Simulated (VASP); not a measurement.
# TiSi3O8 (Cmmm) in VASP: vibrations by perturbation theory with PBEsol

Aim: the vibrations by perturbation theory of TiSi3O8 with PBEsol.

All numbers are computed with VASP 6.6.1; they aren't measurements. Logs are shortened: lines on timing, memory, paths and dates and some standing lists are left out, and cuts for length are marked.

### Step 1. The cell of the first run

It takes space group Cmmm (No. 65, orthorhombic). Conventional cell: a = 6.025 Å, b = 6.121 Å, c = 5.511 Å, α = 90.00°, β = 90.00°, γ = 90.00°. Within 2.3 Å of Si (site symmetry mmm) lie 6 O at 1.76 to 1.87 Å. Si (site symmetry mm2) has 6 O at 1.80 Å within 2.4 Å. O (site symmetry m2m) has 3 Si at 1.80 to 1.87 Å and 1 O at 2.38 Å within 2.4 Å. Within 2.3 Å of O (site symmetry m) lie 2 Si at 1.76 to 1.80 Å and 1 Ti at 1.91 Å. O (site symmetry m2m) has 2 Si at 1.80 Å and 1 Ti at 1.95 Å and 1 O at 2.23 Å within 2.4 Å. Within 2.5 Å of Ti (site symmetry mmm) lie 6 O at 1.91 to 1.95 Å.

### Step 2. Vibrations by perturbation theory, PBEsol

The input, INCAR:

```
SYSTEM = TiSi3O8
ALGO = Normal
EDIFF = 1E-8
ENCUT = 520
GGA = PS
IBRION = 8
ISIF = 2
ISMEAR = 0
KPAR = 4
LASPH = .TRUE.
LCHARG = .FALSE.
LEPSILON = .TRUE.
LREAL = .FALSE.
LWAVE = .FALSE.
NELM = 80
NSW = 1
PREC = Accurate
SIGMA = 0.01
```

The input, KPOINTS:

```
k-points
0
G
  4 4 4
  0 0 0
```

The input, POSCAR:

```
TiSi3O8
1.0
    3.0605409945     -3.0125911772      0.0000000000
    3.0605409945      3.0125911772      0.0000000000
    0.0000000000      0.0000000000      5.5106260107
Si O Ti
3 8 1
Direct
    0.5000000000      0.5000000000      0.0000000000
    0.0000000000      0.0000000000      0.7554472224
    0.0000000000      0.0000000000      0.2445527776
    0.1946981979      0.1946981979      0.0000000000
    0.8053018021      0.8053018021      0.0000000000
    0.7006940906      0.2993059094      0.7671730122
    0.2993059094      0.7006940906      0.7671730122
    0.1820836189      0.1820836189      0.5000000000
    0.8179163811      0.8179163811      0.5000000000
    0.7006940906      0.2993059094      0.2328269878
    0.2993059094      0.7006940906      0.2328269878
    0.5000000000      0.5000000000      0.5000000000
```

Potentials or basis: VASP PAW PBE potentials, release 64 (Si, O, Ti_sv).

Started as:

```sh
cat potpaw_PBE.64/Si/POTCAR potpaw_PBE.64/O/POTCAR potpaw_PBE.64/Ti_sv/POTCAR > POTCAR
mpirun -np 4 vasp_std > vasp.out
```

OUTCAR:

```text
SYSTEM = TiSi3O8
   EDIFF = 1E-8
   ENCUT = 520
   GGA = PS
   IBRION = 8
   ISIF = 2
   ISMEAR = 0
   LASPH = .TRUE.
   LEPSILON = .TRUE.
   LREAL = .FALSE.
   NELM = 80
   NSW = 1
   PREC = Accurate

 ion  position               nearest neighbor table
   1  0.500  0.500  0.000-   6 1.76   7 1.76  10 1.76  11 1.76   4 1.87   5 1.87  12 2.76  12 2.76

   2  0.000  0.000  0.755-   8 1.80   9 1.80   4 1.80   5 1.80   6 1.80   7 1.80   3 2.70   3 2.82

   3  0.000  0.000  0.245-   8 1.80   9 1.80   4 1.80   5 1.80  10 1.80  11 1.80   2 2.70   2 2.82

   4  0.195  0.195  0.000-   2 1.80   3 1.80   1 1.87
   5  0.805  0.805  0.000-   2 1.80   3 1.80   1 1.87
   6  0.701  0.299  0.767-   1 1.76   2 1.80  12 1.91
   7  0.299  0.701  0.767-   1 1.76   2 1.80  12 1.91
   8  0.182  0.182  0.500-   2 1.80   3 1.80  12 1.95
   9  0.818  0.818  0.500-   2 1.80   3 1.80  12 1.95
  10  0.701  0.299  0.233-   1 1.76   3 1.80  12 1.91
  11  0.299  0.701  0.233-   1 1.76   3 1.80  12 1.91
  12  0.500  0.500  0.500-   6 1.91   7 1.91  10 1.91  11 1.91   8 1.95   9 1.95   1 2.76   1 2.76

[... 1377 lines left out ...]
  4Z     0.000000    0.000000    4.238082    1.148833    0.000000    3.811735   -1.148833    0.000000    3.811735    0.000000    0.000000  -20.401722    0.000000    0.000000   -0.695494   -0.157131   -1.113356    2.056545   -0.157131    1.113356    2.056545    0.000000    0.000000    4.556016    0.000000    0.000000    0.694440    0.157131    1.113356    2.056545    0.157131   -1.113356    2.056545    0.000000    0.000000   -4.240973
  5X    -1.154438    0.000000    0.000000    5.088963    0.000000   -0.492843    5.088963    0.000000    0.492843    7.263385    0.000000    0.000000  -25.349658    0.000000    0.000000    2.303868    2.604520    0.257127    2.303868   -2.604520    0.257127    0.152697    0.000000    0.000000    0.200694    0.000000    0.000000    2.303868    2.604520   -0.257127    2.303868   -2.604520   -0.257127   -0.506080    0.000000    0.000000
  5Y     0.000000    0.404510    0.000000    0.000000    1.140149    0.000000    0.000000    1.140149    0.000000    0.000000    0.153273    0.000000    0.000000  -11.828109    0.000000    2.245695    2.455489   -0.750369   -2.245695    2.455489    0.750369    0.000000   -0.062181    0.000000    0.000000    0.110155    0.000000    2.245695    2.455489    0.750369   -2.245695    2.455489   -0.750369    0.000000   -0.879902    0.000000
  5Z     0.000000    0.000000    4.238082   -1.148833    0.000000    3.811735    1.148833    0.000000    3.811735    0.000000    0.000000   -0.695494    0.000000    0.000000  -20.401722    0.157131   -1.113356    2.056545    0.157131    1.113356    2.056545    0.000000    0.000000    0.694440    0.000000    0.000000    4.556016   -0.157131    1.113356    2.056545   -0.157131   -1.113356    2.056545    0.000000    0.000000   -4.240973
  6X     1.041977    0.000000    0.000000    0.610714   -0.000000    0.000000   -0.095820    0.000000    0.000000    2.300580   -2.244880   -0.153979    2.300580    2.244880    0.153979   -8.915278    0.000000    0.000000   -0.010736   -0.000000   -0.000000    1.324755   -1.432050    0.114477    1.324755    1.432050   -0.114477    0.103551    0.000000    0.000000    0.072636   -0.000000    0.000000   -0.057714    0.000000    0.000000
  6Y     0.000000    6.647369    2.789889    0.000000    1.317512   -0.022909    0.000000   -0.518650   -0.163120   -2.603315    2.451494   -1.109525    2.603315    2.451494   -1.109525    0.000000  -27.586006    2.114300    0.000000    6.074635    0.116156   -1.858458    1.861950    1.074612    1.858458    1.861950    1.074612    0.000000   -0.182622   -0.548701    0.000000    2.158463   -0.583665    0.000000    3.462413   -3.632123
[... 5 lines left out ...]
  8Y     0.000000   -0.564811    0.000000    0.000000    1.683786   -0.000000    0.000000    1.683786    0.000000   -0.000000    0.109870    0.000000    0.000000   -0.063416    0.000000   -1.432108    1.864766    0.803550    1.432108    1.864766   -0.803550    0.000000   -8.704425    0.000000   -0.000000   -0.443033    0.000000   -1.432108    1.864766   -0.803550    1.432108    1.864766    0.803550   -0.000000   -1.160820    0.000000
  8Z     0.000000    0.000000   -2.759916   -1.436966    0.000000    3.804587    1.436966    0.000000    3.804587    0.000000    0.000000    4.558367    0.000000    0.000000    0.697766    0.116839    1.075074    1.322770    0.116839   -1.075074    1.322770    0.000000    0.000000  -17.729737    0.000000    0.000000   -1.166775   -0.116839   -1.075074    1.322770   -0.116839    1.075074    1.322770    0.000000    0.000000    3.500040
  9X     0.149326    0.000000    0.000000    3.289154    0.000000    0.543087    3.289154    0.000000   -0.543087    0.151516    0.000000    0.000000    0.202640    0.000000    0.000000    1.329957    1.859056   -0.015024    1.329957   -1.859056   -0.015024   14.136193    0.000000    0.000000  -29.497454    0.000000    0.000000    1.329957    1.859056    0.015024    1.329957   -1.859056    0.015024    2.959640    0.000000    0.000000
  9Y     0.000000   -0.564811    0.000000    0.000000    1.683786    0.000000    0.000000    1.683786   -0.000000    0.000000   -0.063416    0.000000   -0.000000    0.109870    0.000000    1.432108    1.864766    0.803550   -1.432108    1.864766   -0.803550   -0.000000   -0.443033    0.000000    0.000000   -8.704425    0.000000    1.432108    1.864766   -0.803550   -1.432108    1.864766    0.803550   -0.000000   -1.160820    0.000000
  9Z     0.000000    0.000000   -2.759916    1.436966    0.000000    3.804587   -1.436966    0.000000    3.804587    0.000000    0.000000    0.697766    0.000000    0.000000    4.558367   -0.116839    1.075074    1.322770   -0.116839   -1.075074    1.322770    0.000000    0.000000   -1.166775    0.000000    0.000000  -17.729737    0.116839   -1.075074    1.322770    0.116839    1.075074    1.322770    0.000000    0.000000    3.500040
 10X     1.041977    0.000000    0.000000   -0.095820    0.000000    0.000000    0.610714   -0.000000   -0.000000    2.300580   -2.244880    0.153979    2.300580    2.244880   -0.153979    0.103551    0.000000   -0.000000    0.072636   -0.000000    0.000000    1.324755   -1.432050   -0.114477    1.324755    1.432050    0.114477   -8.915278    0.000000   -0.000000   -0.010736   -0.000000    0.000000   -0.057714    0.000000    0.000000
 10Y     0.000000    6.647369   -2.789889    0.000000   -0.518650    0.163120    0.000000    1.317512    0.022909   -2.603315    2.451494    1.109525    2.603315    2.451494    1.109525    0.000000   -0.182622    0.548701    0.000000    2.158463    0.583665   -1.858458    1.861950   -1.074612    1.858458    1.861950   -1.074612    0.000000  -27.586006   -2.114300    0.000000    6.074635   -0.116156    0.000000    3.462413    3.632123
 10Z    -0.000000   -0.419901    3.381979   -0.000000   -1.048013   -2.999684    0.000000   -1.762517    4.005831    0.254395    0.750818    2.059073   -0.254395    0.750818    2.059073   -0.000000   -0.550337    5.674808   -0.000000    0.585186    2.628833   -0.013584   -0.803891    1.322369    0.013584   -0.803891    1.322369   -0.000000   -2.120821  -22.002496   -0.000000    0.110242   -1.090979   -0.000000    5.312306    3.638824
 11X     1.041977    0.000000    0.000000   -0.095820    0.000000    0.000000    0.610714   -0.000000    0.000000    2.300580    2.244880    0.153979    2.300580   -2.244880   -0.153979    0.072636   -0.000000    0.000000    0.103551    0.000000    0.000000    1.324755    1.432050   -0.114477    1.324755   -1.432050    0.114477   -0.010736   -0.000000   -0.000000   -8.915278    0.000000    0.000000   -0.057714    0.000000    0.000000
 11Y     0.000000    6.647369    2.789889    0.000000   -0.518650   -0.163120    0.000000    1.317512   -0.022909    2.603315    2.451494   -1.109525   -2.603315    2.451494   -1.109525    0.000000    2.158463   -0.583665    0.000000   -0.182622   -0.548701    1.858458    1.861950    1.074612   -1.858458    1.861950    1.074612    0.000000    6.074635    0.116156    0.000000  -27.586006    2.114300    0.000000    3.462413   -3.632123
 11Z     0.000000    0.419901    3.381979    0.000000    1.048013   -2.999684    0.000000    1.762517    4.005831    0.254395   -0.750818    2.059073   -0.254395   -0.750818    2.059073    0.000000   -0.585186    2.628833    0.000000    0.550337    5.674808   -0.013584    0.803891    1.322369    0.013584    0.803891    1.322369    0.000000   -0.110242   -1.090979    0.000000    2.120821  -22.002496    0.000000   -5.312306    3.638824
 12X    -2.978888   -0.000000    0.000000    7.641595   -0.000000    0.000000    7.641595   -0.000000    0.000000   -0.508469   -0.000000    0.000000   -0.508469   -0.000000    0.000000   -0.055977    0.000000    0.000000   -0.055977    0.000000    0.000000    2.966906   -0.000000    0.000000    2.966906   -0.000000    0.000000   -0.055977    0.000000    0.000000   -0.055977    0.000000    0.000000  -16.997270    0.000000    0.000000
 12Y     0.000000  -10.846676    0.000000    0.000000    8.671285    0.000000    0.000000    8.671285    0.000000    0.000000   -0.874962    0.000000    0.000000   -0.874962    0.000000   -0.000000    3.465648   -5.298517    0.000000    3.465648    5.298517    0.000000   -1.146932    0.000000    0.000000   -1.146932    0.000000    0.000000    3.465648    5.298517   -0.000000    3.465648   -5.298517    0.000000  -16.314699    0.000000
 12Z     0.000000    0.000000   19.828564    0.000000    0.000000    0.333038    0.000000    0.000000    0.333038    0.000000    0.000000   -4.266604    0.000000    0.000000   -4.266604    0.000000   -3.613617    3.633986    0.000000    3.613617    3.633986    0.000000    0.000000    3.549280    0.000000    0.000000    3.549280    0.000000    3.613617    3.633986    0.000000   -3.613617    3.633986    0.000000    0.000000  -33.595938

 Eigenvectors and eigenvalues of the dynamical matrix
   1 f  =   26.940707 THz   169.273456 2PiTHz  898.645264 cm-1   111.417762 meV
   2 f  =   24.485944 THz   153.849723 2PiTHz  816.763174 cm-1   101.265682 meV
   3 f  =   24.452421 THz   153.639093 2PiTHz  815.644970 cm-1   101.127042 meV
   4 f  =   23.757155 THz   149.270608 2PiTHz  792.453397 cm-1    98.251655 meV
   5 f  =   22.617326 THz   142.108850 2PiTHz  754.432784 cm-1    93.537702 meV
   6 f  =   21.221614 THz   133.339330 2PiTHz  707.876831 cm-1    87.765502 meV
[... 25 lines left out ...]
  32 f  =    5.576778 THz    35.039932 2PiTHz  186.021304 cm-1    23.063692 meV
  33 f  =    4.241699 THz    26.651379 2PiTHz  141.487840 cm-1    17.542249 meV
  34 f/i=    0.007860 THz     0.049383 2PiTHz    0.262165 cm-1     0.032504 meV
  35 f/i=    0.009061 THz     0.056935 2PiTHz    0.302256 cm-1     0.037475 meV
  36 f/i=    0.010421 THz     0.065480 2PiTHz    0.347622 cm-1     0.043100 meV

 MACROSCOPIC STATIC DIELECTRIC TENSOR IONIC CONTRIBUTION
 ------------------------------------------------------
          15.643414    -0.000000     0.000000
          -0.000000    27.611713     0.000000
           0.000000     0.000000    11.224871
 ------------------------------------------------------

 ELASTIC MODULI CONTR FROM IONIC RELAXATION (kBar)
 Direction    XX          YY          ZZ          XY          YZ          ZX
 --------------------------------------------------------------------------------
 XX        -361.9421   -218.2276   -112.1877      0.0000     -0.0000      0.0000
 YY        -218.2276   -270.4960    -91.7090      0.0000     -0.0000      0.0000
 ZZ        -112.1877    -91.7090   -107.9372     -0.0000     -0.0000      0.0000
 XY           0.0000      0.0000     -0.0000   -410.7729     -0.0000     -0.0000
 YZ          -0.0000     -0.0000      0.0000     -0.0000   -168.6006      0.0000
 ZX           0.0000      0.0000      0.0000     -0.0000      0.0000    -96.0528
 --------------------------------------------------------------------------------

 PIEZOELECTRIC TENSOR IONIC CONTR  for field in x, y, z        (C/m^2)
          XX          YY          ZZ          XY          YZ          ZX
  --------------------------------------------------------------------------------
  x     0.00000     0.00000     0.00000    -0.00000     0.00000    -0.00000
  y    -0.00000    -0.00000    -0.00000     0.00000     0.00000    -0.00000
  z     0.00000    -0.00000    -0.00000    -0.00000    -0.00000     0.00000
```

Run time: 18 min. Hardware: 4 MPI ranks of Intel Xeon Platinum 8488C (Sapphire Rapids), shared host; peak memory 0.57 GiB.

Results:

```
Electronic dielectric tensor (diagonal)                 : 4.49, 4.30, 4.94
Born charges (mean of the diagonal)                     : Si +3.93, +4.34 (each value once); O -2.18, -2.29 (each value once); Ti +5.46 e
Highest phonon frequency at Γ, LO-TO splitting left out : 899 cm⁻¹
```

Phonon frequencies in cm⁻¹ (negative: imaginary):
```
              q point                                                                                                                                frequencies
(0.000, 0.000, 0.000)  0 0 0 141 186 276 296 342 358 390 391 398 400 401 445 489 498 514 514 534 544 547 574 590 623 643 649 651 656 664 708 754 792 816 817 899
```

Electronic dielectric tensor:
```
4.49 0.00 0.00
0.00 4.30 0.00
0.00 0.00 4.94
```

Born effective charge tensors (e):
atom 1, Si
```
4.09 0.00 0.00
0.00 2.59 0.00
0.00 0.00 5.12
```
atom 2, Si
```
3.99 0.00 0.00
0.00 4.93 0.00
0.00 0.00 4.11
```
atom 3, Si
```
3.99 0.00 0.00
0.00 4.93 0.00
0.00 0.00 4.11
```
atom 4, O
```
-2.59  0.00  0.00
 0.00 -1.45  0.00
 0.00  0.00 -2.50
```
atom 5, O
```
-2.59  0.00  0.00
 0.00 -1.45  0.00
 0.00  0.00 -2.50
```
atom 6, O
```
-1.27  0.00  0.00
 0.00 -2.90  0.31
 0.00  0.52 -2.70
```
atom 7, O
```
-1.27  0.00  0.00
 0.00 -2.90 -0.31
 0.00 -0.52 -2.70
```
atom 8, O
```
-3.68  0.00  0.00
 0.00 -1.36  0.00
 0.00  0.00 -1.82
```
atom 9, O
```
-3.68  0.00  0.00
 0.00 -1.36  0.00
 0.00  0.00 -1.82
```
atom 10, O
```
-1.27  0.00  0.00
 0.00 -2.90 -0.31
 0.00 -0.52 -2.70
```
atom 11, O
```
-1.27  0.00  0.00
 0.00 -2.90  0.31
 0.00  0.52 -2.70
```
atom 12, Ti
```
5.54 0.00 0.00
0.00 4.78 0.00
0.00 0.00 6.07
```

Caveat: the k points lie up to 0.37 Å⁻¹ apart.
